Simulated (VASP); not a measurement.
# NiC (P1) in VASP: single point with PBE

Aim: the single point of NiC with PBE.

All numbers are computed with VASP 6.6.1; they aren't measurements. Logs are shortened: lines on timing, memory, paths and dates and some standing lists are left out, and cuts for length are marked.

### 1 The cell of the first run

The typed cell holds 8 atoms: a = 4.711 Å, b = 4.711 Å, c = 2.356 Å, α = 90.00°, β = 90.00°, γ = 90.00°.

### 2 Single point, PBE, collinear spin, antiferromagnetic start

INCAR

```
SYSTEM = NiC
PREC     = Accurate       ! precision mode
ENCUT    = 600            ! plane-wave cutoff, eV
EDIFF    = 1E-6           ! SCF threshold, eV
ISMEAR   = -1             ! smearing method
SIGMA    = 0.1            ! smearing width, eV
LREAL    = .False.        ! projectors in reciprocal space
LASPH    = .True.         ! aspherical terms in the spheres
NELM     = 200            ! most SCF steps
ALGO     = Normal         ! electronic algorithm
ISIF     = 2              ! what is computed and relaxed
LWAVE    = .False.        ! write WAVECAR
LCHARG   = .False.        ! write CHGCAR
ISPIN    = 2              ! spin polarisation
MAGMOM   = 1 -1 -1 1 0 0 0 0 ! initial moments
LORBIT   = 11             ! projections on sites
LMAXMIX  = 4              ! l up to which the mixer works
GGA      = PE             ! functional
NBANDS   = 42             ! bands
GGA_COMPAT= .False.
```

KPOINTS

```
Automatic mesh
0
Gamma
  1 1 1
  0 0 0
```

POSCAR

```
NiC
1.0
    4.7111781970      0.0000000000      0.0000000000
    0.0000000000      4.7111781970      0.0000000000
    0.0000000000      0.0000000000      2.3555890980
Ni C
4 4
Direct
    0.0041960780     -0.0085882350      0.0172156860
   -0.0037254900      0.4968235290      0.0223137250
    0.4903137250     -0.0070980390      0.0170588240
    0.5069411760      0.5096078430      0.0263137250
    0.2468235290      0.2563921570      0.5105490200
    0.2600000000      0.7593725490      0.5264705880
    0.7589803920      0.2423529410      0.5108627450
    0.7417254900      0.7507450980      0.5294509800
```

Potentials or basis: VASP PAW PBE potentials, release 64 (Ni, C).

Launch:

```
cat potpaw_PBE.64/Ni/POTCAR potpaw_PBE.64/C/POTCAR > POTCAR
mpirun -np 1 vasp_gam > vasp.out
```

OUTCAR:

```text
SYSTEM = NiC
   PREC = Accurate
   ENCUT = 600
   EDIFF = 1E-6
   ISMEAR = -1
   LREAL = .False.
   LASPH = .True.
   NELM = 200
   ISIF = 2
   ISPIN = 2
   LORBIT = 11
   GGA = PE

 ion  position               nearest neighbor table
   1  0.004  0.991  0.017-   6 2.00   7 2.02   6 2.02   8 2.03   7 2.04   5 2.05   8 2.07   5 2.07
                             3 2.29   2 2.33   2 2.38   3 2.42
   2  0.996  0.497  0.022-   5 2.00   7 2.00   5 2.03   7 2.03   8 2.05   8 2.07   6 2.11   6 2.12
                             4 2.31   1 2.33   1 2.38   4 2.41
   3  0.490  0.993  0.017-   6 1.93   6 1.96   8 2.01   8 2.04   5 2.05   5 2.07   7 2.08   7 2.10
                             4 2.28   1 2.29   1 2.42   4 2.44
   4  0.507  0.510  0.026-   8 1.97   8 1.98   6 2.03   6 2.03   5 2.06   7 2.07   5 2.10   7 2.11
                             3 2.28   2 2.31   2 2.41   3 2.44
   5  0.247  0.256  0.511-   2 2.00   2 2.03   3 2.05   1 2.05   4 2.06   3 2.07   1 2.07   4 2.10

   6  0.260  0.759  0.526-   3 1.93   3 1.96   1 2.00   1 2.02   4 2.03   4 2.03   2 2.11   2 2.12

   7  0.759  0.242  0.511-   2 2.00   1 2.02   2 2.03   1 2.04   4 2.07   3 2.08   3 2.10   4 2.11

   8  0.742  0.751  0.529-   4 1.97   4 1.98   3 2.01   1 2.03   3 2.04   2 2.05   1 2.07   2 2.07

  LATTYP: Found a simple tetragonal cell.
 ALAT       =     4.7111781970
 C/A-ratio  =     0.4999999999

  Lattice vectors:

 A1 = (   4.7111781970,   0.0000000000,   0.0000000000)
 A2 = (   0.0000000000,   4.7111781970,   0.0000000000)
 A3 = (   0.0000000000,   0.0000000000,   2.3555890980)

Analysis of symmetry for initial positions (statically):
=====================================================================
 Subroutine PRICEL returns:
 Original cell was already a primitive cell.

 Routine SETGRP: Setting up the symmetry group for a
 simple tetragonal supercell.

 Subroutine GETGRP returns: Found  1 space group operations
 (whereof  1 operations were pure point group operations)
 out of a pool of 16 trial point group operations.

The static configuration has the point symmetry C_1 .

Analysis of symmetry for dynamics (positions and initial velocities):
=====================================================================
 Subroutine PRICEL returns:
 Original cell was already a primitive cell.

 Routine SETGRP: Setting up the symmetry group for a
 simple tetragonal supercell.

 Subroutine GETGRP returns: Found  1 space group operations
 (whereof  1 operations were pure point group operations)
 out of a pool of 16 trial point group operations.

The dynamic configuration has the point symmetry C_1 .

Analysis of structural, dynamic, and magnetic symmetry:
=====================================================================
 Subroutine PRICEL returns:
 Original cell was already a primitive cell.

 Routine SETGRP: Setting up the symmetry group for a
 simple tetragonal supercell.

 Subroutine GETGRP returns: Found  1 space group operations
 (whereof  1 operations were pure point group operations)
 out of a pool of 16 trial point group operations.

The overall configuration has the point symmetry C_1 .

 Subroutine INISYM returns: Found  1 space group operations
 (whereof  1 operations are pure point group operations),
 and found     1 'primitive' translations

----------------------------------------------------------------------------------------

                                     Primitive cell

  volume of cell :      52.2828

  direct lattice vectors                    reciprocal lattice vectors
     4.711178197  0.000000000  0.000000000     0.212261128  0.000000000  0.000000000
     0.000000000  4.711178197  0.000000000     0.000000000  0.212261128  0.000000000
     0.000000000  0.000000000  2.355589098     0.000000000  0.000000000  0.424522257

  length of vectors
     4.711178197  4.711178197  2.355589098     0.212261128  0.212261128  0.424522257

  position of ions in fractional coordinates (direct lattice)
     0.004196078  0.991411765  0.017215686
     0.996274510  0.496823529  0.022313725
     0.490313725  0.992901961  0.017058824
     0.506941176  0.509607843  0.026313725
     0.246823529  0.256392157  0.510549020
     0.260000000  0.759372549  0.526470588
     0.758980392  0.242352941  0.510862745
     0.741725490  0.750745098  0.529450980

  ion indices of the primitive-cell ions
   primitive index   ion index
                 1           1
                 2           2
                 3           3
                 4           4
                 5           5
                 6           6
                 7           7
                 8           8

----------------------------------------------------------------------------------------

 KPOINTS: Automatic mesh

Automatic generation of k-mesh.
 Grid dimensions read from file:
 generate k-points for:    1    1    1

 Generating k-lattice:

  Cartesian coordinates                     Fractional coordinates (reciprocal lattice)
     0.212261128  0.000000000  0.000000000     1.000000000  0.000000000  0.000000000
     0.000000000  0.212261128  0.000000000     0.000000000  1.000000000  0.000000000
     0.000000000  0.000000000  0.424522257     0.000000000  0.000000000  1.000000000

  Length of vectors
     0.212261128  0.212261128  0.424522257

  Shift w.r.t. Gamma in fractional coordinates (k-lattice)
     0.000000000  0.000000000  0.000000000

 Subroutine IBZKPT returns following result:
 ===========================================

 Found      1 irreducible k-points:

 Following reciprocal coordinates:
            Coordinates               Weight
  0.000000  0.000000  0.000000      1.000000
   k-points           NKPTS =      1   k-points in BZ     NKDIM =      1   number of bands    NBANDS=     42
   number of dos      NEDOS =    301   number of ions     NIONS =      8
   total plane-waves  NPLWV =  32000
   dimension x,y,z NGX =    40 NGY =   40 NGZ =   20
   dimension x,y,z NGXF=    80 NGYF=   80 NGZF=   40
   ions per type =               4   4
   NGX,Y,Z   is equivalent  to a cutoff of  14.12, 14.12, 14.12 a.u.
   NGXF,Y,Z  is equivalent  to a cutoff of  28.23, 28.23, 28.23 a.u.
 SYSTEM =  NiC
   PREC   = accura    normal or accurate (medium, high low for compatibility)
   ISTART =      0    job   : 0-new  1-cont  2-samecut
   ICHARG =      2    charge: 1-file 2-atom 10-const
   ISPIN  =      2    spin polarized calculation?
   LNONCOLLINEAR =      F non collinear calculations
   LSORBIT =      F    spin-orbit coupling
   LASPH  =      T    aspherical Exc in radial PAW
   ENCUT  =  600.0 eV  44.10 Ry    6.64 a.u.   9.41  9.41  4.70*2*pi/ulx,y,z
   NELM   =    200;   NELMIN=  2; NELMDL= -5     # of ELM steps
   EDIFF  = 0.1E-05   stopping-criterion for ELM
   LREAL  =      F    real-space projection
   EDIFFG = 0.1E-04   stopping-criterion for IOM
   NSW    =      0    number of steps for IOM
   IBRION =     -1    ionic relax: 0-MD 1-quasi-New 2-CG
   NFREE  =      0    steps in history (QN), initial steepest desc. (CG)
   ISIF   =      2    stress and relaxation
   ISYM   =      2    0-nonsym 1-usesym 2-fastsym
   POTIM  = 0.5000    time-step for ionic-motion
   TEBEG  =    0.0;   TEEND  =   0.0 temperature during run
   PSTRESS=    0.0 pullay stress
   NELECT =      56.0000    total number of electrons
   NUPDOWN=      -1.0000    fix difference up-down
   EMIN   =  10.00;   EMAX   =-10.00  energy-range for DOS
   EFERMI =   0.00;   METHOD = LEGACY
   ISMEAR =    -1;   SIGMA  =   0.10  broadening in eV -4-tet -1-fermi 0-gaus
   EFERMI_NEDOS =   21; number of points for ismear=-14 and -15
   IALGO  =     38    algorithm
   IMIX   =      4    mixing-type and parameters
     AMIX     =   0.40;   BMIX     =  1.00
     AMIX_MAG =   1.60;   BMIX_MAG =  1.00
  volume/ion in A,a.u.               =       6.54        44.10
  Fermi-wavevector in a.u.,A,eV,Ry     =   1.675012  3.165314 38.173401  2.805666
  Thomas-Fermi vector in A             =   2.759706
   LORBIT       =     11    0 simple, 1 ext, 2 COOP (PROOUT), +10 PAW based schemes
   GGA     = PE    functional components
   LHFCALC =     F    Hartree Fock is set to
   AEXX    =    0.0000 exact exchange contribution
   IVDW    =     0    specifies the selected vdW correction
   LEPSILON=     F    determine dielectric tensor
   LRPA    =     F    only Hartree local field effects (RPA)
 spin polarized calculation
  energy-cutoff  :      600.00
  volume of cell :       52.28
 maximum number of plane-waves:       863
 NGX is ok and might be reduce to    40
   NGX = 19   NGY = 19   NGZ =  9

 number of electron      56.0000007 magnetization      -0.0004499

 number of electron      56.0000007 magnetization       0.0012114

 Free energy of the ion-electron system (eV)
  ---------------------------------------------------
  ext. energy  EPLUGINS =         0.00000000
  ---------------------------------------------------
  free energy    TOTEN  =       -46.11886499 eV

  energy without entropy =      -45.71120557  energy(sigma->0) =      -45.91503528

 E-fermi :  14.6066     XC(G=0): -14.8472

 val. band max:       14.4783544785   @ k =   0.0000   0.0000   0.0000
 cond. band min:      14.7105822966   @ k =   0.0000   0.0000   0.0000
 fundamental gap:      0.2322278181
 Fermi energy:        14.6066283379

 spin component 1

 k-point     1 :       0.0000    0.0000    0.0000
  band No.  band energies     occupation
      1      -4.2378      1.00000
      2       0.0732      1.00000
      3       0.1060      1.00000
      4       1.6650      1.00000
      5       3.2020      1.00000
      6       3.2198      1.00000
[... 32 lines left out ...]
     39      28.6824      0.00000
     40      29.0273      0.00000
 Fermi energy:        14.6066283379

 spin component 2

 k-point     1 :       0.0000    0.0000    0.0000
  band No.  band energies     occupation
      1      -4.2367      1.00000
      2       0.0735      1.00000
      3       0.1091      1.00000
      4       1.6670      1.00000
      5       3.2065      1.00000
      6       3.2137      1.00000
[... 32 lines left out ...]
     39      28.6852      0.00000
     40      29.0237      0.00000
 [bands above 40 left out]

------------------------ aborting loop because EDIFF is reached ----------------------------------------

  FORCE on cell =-STRESS in cart. coord.  units (eV):
  Direction    XX          YY          ZZ          XY          YZ          ZX
  --------------------------------------------------------------------------------------
  -------------------------------------------------------------------------------------
  Total       38.2671587     37.9639292      7.3070584     -0.6940659     -0.2667931      0.0500549
  in kB     1172.6764433   1163.3841386    223.9208643    -21.2692755     -8.1757299      1.5339039
  external PRESSURE =     853.3271487 kB  Pullay stress =       0.0000000 kB

 VOLUME and BASIS-vectors are now :
 -----------------------------------------------------------------------------
  energy-cutoff  :      600.00
  volume of cell :       52.28
      direct lattice vectors                 reciprocal lattice vectors
     4.711178197  0.000000000  0.000000000     0.212261128  0.000000000  0.000000000
     0.000000000  4.711178197  0.000000000     0.000000000  0.212261128  0.000000000
     0.000000000  0.000000000  2.355589098     0.000000000  0.000000000  0.424522257

 POSITION                                       TOTAL-FORCE (eV/Angst)
 -----------------------------------------------------------------------------------
      0.01977      4.67072      0.04055         2.070130     -2.738979     -0.425406
      4.69363      2.34062      0.05256        -1.305242      0.658934      0.029084
      2.30996      4.67774      0.04018        -2.566263     -2.082782     -0.164727
      2.38829      2.40085      0.06198         1.674289      3.726731      0.507268
      1.16283      1.20791      1.20264        -0.142648     -0.026924      0.348187
      1.22491      3.57754      1.24015        -0.338696      0.137029     -0.262349
      3.57569      1.14177      1.20338         0.091830      0.525122      0.277925
      3.49440      3.53689      1.24717         0.516601     -0.199131     -0.309981
 -----------------------------------------------------------------------------------
    total drift:                                0.000127     -0.000089      0.000028

  FREE ENERGIE OF THE ION-ELECTRON SYSTEM (eV)
  ---------------------------------------------------
  free  energy   TOTEN  =       -46.1188649945 eV

  energy  without entropy=      -45.7112055687  energy(sigma->0) =      -45.91503528

 total charge

# of ion       s       p       d       tot
------------------------------------------
    1        0.697   0.780   8.811  10.288
    2        0.689   0.756   8.802  10.247
    3        0.709   0.805   8.811  10.325
    4        0.697   0.777   8.794  10.268
    5        0.822   1.474   0.000   2.296
    6        0.831   1.480   0.000   2.311
    7        0.822   1.473   0.000   2.295
    8        0.828   1.478   0.000   2.306
--------------------------------------------------
tot          6.094   9.023  35.218  50.336

 magnetization (x)

# of ion       s       p       d       tot
------------------------------------------
    1        0.000   0.000  -0.005  -0.005
    2       -0.000   0.000   0.005   0.005
    3       -0.000   0.000  -0.002  -0.002
    4        0.000   0.000  -0.002  -0.001
    5       -0.000  -0.000   0.000  -0.000
    6       -0.000  -0.000   0.000  -0.000
    7        0.000   0.001   0.000   0.002
    8        0.000   0.002   0.000   0.002
--------------------------------------------------
tot          0.000   0.003  -0.003   0.000
```

Wall time 72 s (1 thread of Intel Xeon 8481C, shared host); peak memory 0.2 GiB.

Results:

| Item | Value |
| --- | --- |
| Free energy | -46.1189 eV |
| Pressure | 85.3 GPa |
| Largest force | 4.117 eV/Å |
| Net moment | 0.00 μB per cell |
| Valence electrons inside the program's atomic spheres | Ni 10.29, 10.25, 10.32, 10.27; C 2.30, 2.31, 2.29 (each value once) |

Forces in eV/Å, atoms in the order of the input:
```
Ni   2.070 -2.739 -0.425
Ni  -1.305  0.659  0.029
Ni  -2.566 -2.083 -0.165
Ni   1.674  3.727  0.507
C   -0.143 -0.027  0.348
C   -0.339  0.137 -0.262
C    0.092  0.525  0.278
C    0.517 -0.199 -0.310
```

Caveat: the k points lie up to 2.67 Å⁻¹ apart, too coarse for converged energies, forces and pressures; the moments typed at the start vanished in this run; forces of over 1 eV/Å act on the atoms, so gaps and moduli don't describe the material at rest.
